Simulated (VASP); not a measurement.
A run of VASP 6.6.1 is set up as follows.

The input INCAR:

```
  PREC = Accurate
  ENCUT = 520
  EDIFF = 1E-8
  ISMEAR = -1
  SIGMA = 0.05
  LREAL = F
  LASPH = T
  NELM = 80
  ALGO = Normal
  ISIF = 2
  LWAVE = F
  LCHARG = F
  GGA = PE
  LEFG = T
  NBANDS = 14
```

KPOINTS

```
regular mesh
0
Gamma
  16 16 16
```

File POSCAR:

```
Bi
1.0
    0.0000000000      2.4935172559      2.4935172559
    2.4935172559      0.0000000000      2.4935172559
    2.4935172559      2.4935172559      0.0000000000
Bi
1
Direct
    0.0000000000      0.0000000000      0.0000000000
```

Potentials or basis: VASP PAW PBE potentials, release 64 (Bi_d).

The run is started by

```sh
$ cat potpaw_PBE.64/Bi_d/POTCAR > POTCAR
$ mpirun -np 1 vasp_std > vasp.out
```

Problem. What does it give for the pressure?

Solution. 1.3 GPa.

Caveat: without QUAD_EFG the Cq values of the log hold for a quadrupole moment of 1 mb, not for the nuclei.

Timing: the VASP run behind this took 24 s of wall time on one MPI rank of Intel Xeon 6975P-C (Granite Rapids). The host was shared with other jobs.
